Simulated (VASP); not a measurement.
# Ba2TiO4 (P4/mmm) in VASP: notebook

Runs on Ba2TiO4. Level: PBEsol. Tasks: single point.

All numbers are computed with VASP 6.6.1; they aren't measurements. Logs are shortened: lines on timing, memory, paths and dates and some standing lists are left out, and cuts for length are marked.

### 1 The cell of the first run

Symmetry: P4/mmm, No. 123, tetragonal system. Conventional cell: a = 3.982 Å, b = 3.982 Å, c = 8.788 Å, α = 90.00°, β = 90.00°, γ = 90.00°. Ba (site symmetry 4mm) has 8 O at 2.81 to 2.82 Å and 4 Ti at 3.44 Å within 3.7 Å. Within 2.6 Å of Ti (site symmetry 4/mmm) lie 6 O at 1.99 Å. Within 2.6 Å of O (site symmetry mmm) lie 2 Ti at 1.99 Å. O (site symmetry 4mm) has 1 Ti at 1.99 Å within 2.6 Å.

### 2 Single point, PBEsol, collinear spin

Input file INCAR:

```
PREC = Accurate
ENCUT = 600
EDIFF = 1E-6
ISMEAR = 0
SIGMA = 0.1
LREAL = False
LASPH = True
NELM = 200
ALGO = Normal
ISIF = 2
LWAVE = False
LCHARG = False
ISPIN = 2
MAGMOM = 0 0 1 0 0 0 0
LORBIT = 11
LMAXMIX = 4
GGA = PS
NBANDS = 41
GGA_COMPAT = False
```

Input file KPOINTS:

```
regular mesh
0
Gamma
  4 4 2
```

Input file POSCAR:

```
Ba2TiO4
1.0
    3.9820530000      0.0000000000      0.0000000000
    0.0000000000      3.9820530000      0.0000000000
    0.0000000000      0.0000000000      8.7881510000
Ba Ti O
2 1 4
Direct
    0.0000000000      0.0000000000      0.7255710000
    0.0000000000      0.0000000000      0.2744290000
    0.5000000000      0.5000000000      0.5000000000
    0.0000000000      0.5000000000      0.5000000000
    0.5000000000      0.5000000000      0.7266170000
    0.5000000000      0.5000000000      0.2733830000
    0.5000000000      0.0000000000      0.5000000000
```

Potentials or basis: VASP PAW PBE potentials, release 64 (Ba_sv, Ti_sv, O).

Started as:

```
$ cat potpaw_PBE.64/Ba_sv/POTCAR potpaw_PBE.64/Ti_sv/POTCAR potpaw_PBE.64/O/POTCAR > POTCAR
$ mpirun -np 1 vasp_std > vasp.out
```

OUTCAR:

```text
PREC = Accurate
   ENCUT = 600
   EDIFF = 1E-6
   ISMEAR = 0
   LREAL = False
   LASPH = True
   NELM = 200
   ISIF = 2
   ISPIN = 2
   LORBIT = 11
   GGA = PS

 ion  position               nearest neighbor table
   1  0.000  0.000  0.726-   4 2.81   7 2.81   4 2.81   7 2.81   5 2.82   5 2.82   5 2.82   5 2.82
                             3 3.44   3 3.44   3 3.44   3 3.44   2 3.96
   2  0.000  0.000  0.274-   4 2.81   7 2.81   4 2.81   7 2.81   6 2.82   6 2.82   6 2.82   6 2.82
                             3 3.44   3 3.44   3 3.44   3 3.44   1 3.96
   3  0.500  0.500  0.500-   4 1.99   7 1.99   7 1.99   4 1.99   6 1.99   5 1.99   1 3.44   2 3.44
                             1 3.44   1 3.44   2 3.44   2 3.44   1 3.44   2 3.44
   4  0.000  0.500  0.500-   3 1.99   3 1.99   1 2.81   1 2.81   2 2.81   2 2.81
   5  0.500  0.500  0.727-   3 1.99   1 2.82   1 2.82   1 2.82   1 2.82
   6  0.500  0.500  0.273-   3 1.99   2 2.82   2 2.82   2 2.82   2 2.82
   7  0.500  0.000  0.500-   3 1.99   3 1.99   1 2.81   2 2.81   1 2.81   2 2.81

  LATTYP: Found a simple tetragonal cell.
 ALAT       =     3.9820530000
 C/A-ratio  =     2.2069397369

  Lattice vectors:

 A1 = (   3.9820530000,   0.0000000000,   0.0000000000)
 A2 = (   0.0000000000,   3.9820530000,   0.0000000000)
 A3 = (   0.0000000000,   0.0000000000,   8.7881510000)

Analysis of symmetry for initial positions (statically):
=====================================================================
 Subroutine PRICEL returns:
 Original cell was already a primitive cell.

 Routine SETGRP: Setting up the symmetry group for a
 simple tetragonal supercell.

 Subroutine GETGRP returns: Found 16 space group operations
 (whereof 16 operations were pure point group operations)
 out of a pool of 16 trial point group operations.

The static configuration has the point symmetry D_4h.

Analysis of symmetry for dynamics (positions and initial velocities):
=====================================================================
 Subroutine PRICEL returns:
 Original cell was already a primitive cell.

 Routine SETGRP: Setting up the symmetry group for a
 simple tetragonal supercell.

 Subroutine GETGRP returns: Found 16 space group operations
 (whereof 16 operations were pure point group operations)
 out of a pool of 16 trial point group operations.

The dynamic configuration has the point symmetry D_4h.

Analysis of structural, dynamic, and magnetic symmetry:
=====================================================================
 Subroutine PRICEL returns:
 Original cell was already a primitive cell.

 Routine SETGRP: Setting up the symmetry group for a
 simple tetragonal supercell.

 Subroutine GETGRP returns: Found 16 space group operations
 (whereof 16 operations were pure point group operations)
 out of a pool of 16 trial point group operations.

The overall configuration has the point symmetry D_4h.

 Subroutine INISYM returns: Found 16 space group operations
 (whereof 16 operations are pure point group operations),
 and found     1 'primitive' translations

----------------------------------------------------------------------------------------

                                     Primitive cell

  volume of cell :     139.3515

  direct lattice vectors                    reciprocal lattice vectors
     3.982053000  0.000000000  0.000000000     0.251126743  0.000000000  0.000000000
     0.000000000  3.982053000  0.000000000     0.000000000  0.251126743  0.000000000
     0.000000000  0.000000000  8.788151000     0.000000000  0.000000000  0.113789579

  length of vectors
     3.982053000  3.982053000  8.788151000     0.251126743  0.251126743  0.113789579

  position of ions in fractional coordinates (direct lattice)
     0.000000000  0.000000000  0.725571000
     0.000000000  0.000000000  0.274429000
     0.500000000  0.500000000  0.500000000
     0.000000000  0.500000000  0.500000000
     0.500000000  0.500000000  0.726617000
     0.500000000  0.500000000  0.273383000
     0.500000000  0.000000000  0.500000000

  ion indices of the primitive-cell ions
   primitive index   ion index
                 1           1
                 2           2
                 3           3
[... 47 lines left out ...]
   total plane-waves  NPLWV =  71680
   dimension x,y,z NGX =    32 NGY =   32 NGZ =   70
   dimension x,y,z NGXF=    64 NGYF=   64 NGZF=  140
   ions per type =               2   1   4
   NGX,Y,Z   is equivalent  to a cutoff of  13.36, 13.36, 13.24 a.u.
   NGXF,Y,Z  is equivalent  to a cutoff of  26.72, 26.72, 26.48 a.u.
 SYSTEM =  unknown system
   PREC   = accura    normal or accurate (medium, high low for compatibility)
   ISTART =      0    job   : 0-new  1-cont  2-samecut
   ICHARG =      2    charge: 1-file 2-atom 10-const
   ISPIN  =      2    spin polarized calculation?
   LNONCOLLINEAR =      F non collinear calculations
   LSORBIT =      F    spin-orbit coupling
   LASPH  =      T    aspherical Exc in radial PAW
   ENCUT  =  600.0 eV  44.10 Ry    6.64 a.u.   7.95  7.95 17.55*2*pi/ulx,y,z
   NELM   =    200;   NELMIN=  2; NELMDL= -5     # of ELM steps
   EDIFF  = 0.1E-05   stopping-criterion for ELM
   LREAL  =      F    real-space projection
   EDIFFG = 0.1E-04   stopping-criterion for IOM
   NSW    =      0    number of steps for IOM
   IBRION =     -1    ionic relax: 0-MD 1-quasi-New 2-CG
   NFREE  =      0    steps in history (QN), initial steepest desc. (CG)
   ISIF   =      2    stress and relaxation
   ISYM   =      2    0-nonsym 1-usesym 2-fastsym
   POTIM  = 0.5000    time-step for ionic-motion
   TEBEG  =    0.0;   TEEND  =   0.0 temperature during run
   PSTRESS=    0.0 pullay stress
   NELECT =      56.0000    total number of electrons
   NUPDOWN=      -1.0000    fix difference up-down
   EMIN   =  10.00;   EMAX   =-10.00  energy-range for DOS
   EFERMI =   0.00;   METHOD = LEGACY
   ISMEAR =     0;   SIGMA  =   0.10  broadening in eV -4-tet -1-fermi 0-gaus
   EFERMI_NEDOS =   21; number of points for ismear=-14 and -15
   IALGO  =     38    algorithm
   IMIX   =      4    mixing-type and parameters
     AMIX     =   0.40;   BMIX     =  1.00
     AMIX_MAG =   1.60;   BMIX_MAG =  1.00
  volume/ion in A,a.u.               =      19.91       134.34
  Fermi-wavevector in a.u.,A,eV,Ry     =   1.208093  2.282964 19.857544  1.459488
  Thomas-Fermi vector in A             =   2.343711
   LORBIT       =     11    0 simple, 1 ext, 2 COOP (PROOUT), +10 PAW based schemes
   GGA     = PS    functional components
   LHFCALC =     F    Hartree Fock is set to
   AEXX    =    0.0000 exact exchange contribution
   IVDW    =     0    specifies the selected vdW correction
   LEPSILON=     F    determine dielectric tensor
   LRPA    =     F    only Hartree local field effects (RPA)
 spin polarized calculation
 Gauss-broadening in eV      SIGMA  =   0.10
  energy-cutoff  :      600.00
  volume of cell :      139.35
 maximum number of plane-waves:      4680
 NGX is ok and might be reduce to    32

 number of electron      55.9999989 magnetization      -0.0002652

 number of electron      55.9999989 magnetization       0.0000239

 Free energy of the ion-electron system (eV)
  ---------------------------------------------------
  ext. energy  EPLUGINS =         0.00000000
  ---------------------------------------------------
  free energy    TOTEN  =       -53.86353815 eV

  energy without entropy =      -53.86353815  energy(sigma->0) =      -53.86353815

 E-fermi :   2.1225     XC(G=0):  -8.9797

 val. band max:        1.5178533828   @ k =   0.2500   0.0000   0.0000
 cond. band min:       3.3870613691   @ k =   0.0000   0.0000   0.0000
 fundamental gap:      1.8692079863
 Fermi energy:         2.1225420468

 spin component 1

 k-point     1 :       0.0000    0.0000    0.0000
  band No.  band energies     occupation
      1     -54.5441      1.00000
      2     -30.9430      1.00000
      3     -30.9430      1.00000
      4     -30.7982      1.00000
      5     -24.2765      1.00000
      6     -24.2143      1.00000
[... 505 lines left out ...]
     39       8.9141      0.00000
     40       9.0102      0.00000
 Fermi energy:         2.1225420468

 spin component 2

 k-point     1 :       0.0000    0.0000    0.0000
  band No.  band energies     occupation
      1     -54.5441      1.00000
      2     -30.9430      1.00000
      3     -30.9430      1.00000
      4     -30.7982      1.00000
      5     -24.2765      1.00000
      6     -24.2143      1.00000
[... 505 lines left out ...]
     39       8.9141      0.00000
     40       9.0102      0.00000
 [bands above 40 left out]

------------------------ aborting loop because EDIFF is reached ----------------------------------------

  FORCE on cell =-STRESS in cart. coord.  units (eV):
  Direction    XX          YY          ZZ          XY          YZ          ZX
  --------------------------------------------------------------------------------------
  -------------------------------------------------------------------------------------
  Total       -3.4681530     -3.4681530     -2.5305118      0.0000000      0.0000000     -0.0000000
  in kB      -39.8746830    -39.8746830    -29.0942631      0.0000000      0.0000000     -0.0000000
  external PRESSURE =     -36.2812097 kB  Pullay stress =       0.0000000 kB

 VOLUME and BASIS-vectors are now :
 -----------------------------------------------------------------------------
  energy-cutoff  :      600.00
  volume of cell :      139.35
      direct lattice vectors                 reciprocal lattice vectors
     3.982053000  0.000000000  0.000000000     0.251126743  0.000000000  0.000000000
     0.000000000  3.982053000  0.000000000     0.000000000  0.251126743  0.000000000
     0.000000000  0.000000000  8.788151000     0.000000000  0.000000000  0.113789579

 POSITION                                       TOTAL-FORCE (eV/Angst)
 -----------------------------------------------------------------------------------
      0.00000      0.00000      6.37643         0.000000     -0.000000     -0.405946
      0.00000      0.00000      2.41172         0.000000     -0.000000      0.405946
      1.99103      1.99103      4.39408         0.000000     -0.000000     -0.000000
      0.00000      1.99103      4.39408         0.000000     -0.000000     -0.000000
      1.99103      1.99103      6.38562        -0.000000      0.000000     -0.345538
      1.99103      1.99103      2.40253         0.000000      0.000000      0.345538
      1.99103      0.00000      4.39408         0.000000     -0.000000     -0.000000
 -----------------------------------------------------------------------------------
    total drift:                                0.000000     -0.000000     -0.000000

  FREE ENERGIE OF THE ION-ELECTRON SYSTEM (eV)
  ---------------------------------------------------
  free  energy   TOTEN  =       -53.8635381457 eV

  energy  without entropy=      -53.8635381457  energy(sigma->0) =      -53.86353815

 total charge

# of ion       s       p       d       tot
------------------------------------------
    1        2.002   5.600   0.319   7.921
    2        2.002   5.600   0.319   7.921
    3        2.221   6.292   1.738  10.250
    4        1.554   3.460   0.000   5.015
    5        1.554   3.385   0.000   4.938
    6        1.554   3.385   0.000   4.938
    7        1.554   3.460   0.000   5.015
--------------------------------------------------
tot         12.441  31.183   2.375  45.999

 magnetization (x)

# of ion       s       p       d       tot
------------------------------------------
    1       -0.000  -0.000  -0.000  -0.000
    2       -0.000  -0.000  -0.000  -0.000
    3        0.000  -0.000  -0.000  -0.000
    4       -0.000   0.000   0.000   0.000
    5       -0.000   0.000   0.000   0.000
    6       -0.000   0.000   0.000   0.000
    7       -0.000   0.000   0.000   0.000
--------------------------------------------------
tot         -0.000   0.000  -0.000  -0.000
```

Run time: 4.6 min. Hardware: 1 thread of Oxide Virtual Turin-like, shared host; peak memory 0.34 GiB.

What came out:

```
Free energy                                           : -53.8635 eV
Pressure                                              : -3.6 GPa
Largest force                                         : 0.406 eV/Å
Band gap on the k mesh                                : 1.87 eV (least direct gap 1.92 eV)
Net moment                                            : 0.00 μB per cell
Valence electrons inside the program's atomic spheres : Ba 7.92; Ti 10.25; O 5.01, 4.94 (each value once)
```

Forces in eV/Å, atoms in the order of the input:
```
Ba   0.000  0.000 -0.406
Ba   0.000  0.000  0.406
Ti   0.000  0.000  0.000
O    0.000  0.000  0.000
O    0.000  0.000 -0.346
O    0.000  0.000  0.346
O    0.000  0.000  0.000
```

Levels at points of the mesh, in eV from the valence-band top:
Spin up:
```csv
k point,band 24,band 25,band 26,band 27,band 28,band 29,band 30,band 31,band 32,band 33
"(0.00, 0.00, 0.00)",-0.97,-0.97,-0.30,-0.05,-0.05,1.87,2.11,3.00,3.00,3.79
"(0.50, 0.00, 0.00)",-1.83,-1.53,-0.73,-0.21,-0.21,3.12,3.62,3.65,3.81,3.82
"(0.50, 0.50, 0.00)",-0.30,-0.24,-0.24,-0.03,-0.03,3.99,4.11,4.11,4.17,4.17
"(0.00, 0.00, 0.50)",-0.97,-0.97,-0.58,-0.05,-0.05,1.87,2.76,2.98,2.98,3.90
"(0.50, 0.00, 0.50)",-1.79,-1.51,-0.72,-0.31,-0.22,3.11,3.61,3.62,4.00,4.39
"(0.50, 0.50, 0.50)",-0.30,-0.23,-0.23,-0.06,-0.06,4.05,4.05,4.13,4.94,4.94
```
Spin down:
```csv
k point,band 24,band 25,band 26,band 27,band 28,band 29,band 30,band 31,band 32,band 33
"(0.00, 0.00, 0.00)",-0.97,-0.97,-0.30,-0.05,-0.05,1.87,2.11,3.00,3.00,3.79
"(0.50, 0.00, 0.00)",-1.83,-1.53,-0.73,-0.21,-0.21,3.12,3.62,3.65,3.81,3.82
"(0.50, 0.50, 0.00)",-0.30,-0.24,-0.24,-0.03,-0.03,3.99,4.11,4.11,4.17,4.17
"(0.00, 0.00, 0.50)",-0.97,-0.97,-0.58,-0.05,-0.05,1.87,2.76,2.98,2.98,3.90
"(0.50, 0.00, 0.50)",-1.79,-1.51,-0.72,-0.31,-0.22,3.11,3.61,3.62,3.99,4.39
"(0.50, 0.50, 0.50)",-0.30,-0.23,-0.23,-0.06,-0.06,4.05,4.05,4.13,4.94,4.94
```

Caveat: the cell stands under tension; the PAW data sets were made with another functional, which shifts forces and pressure a little; spin-orbit coupling is left out, which moves the levels of the heavy elements.

(Continued in part 2 of 2.)
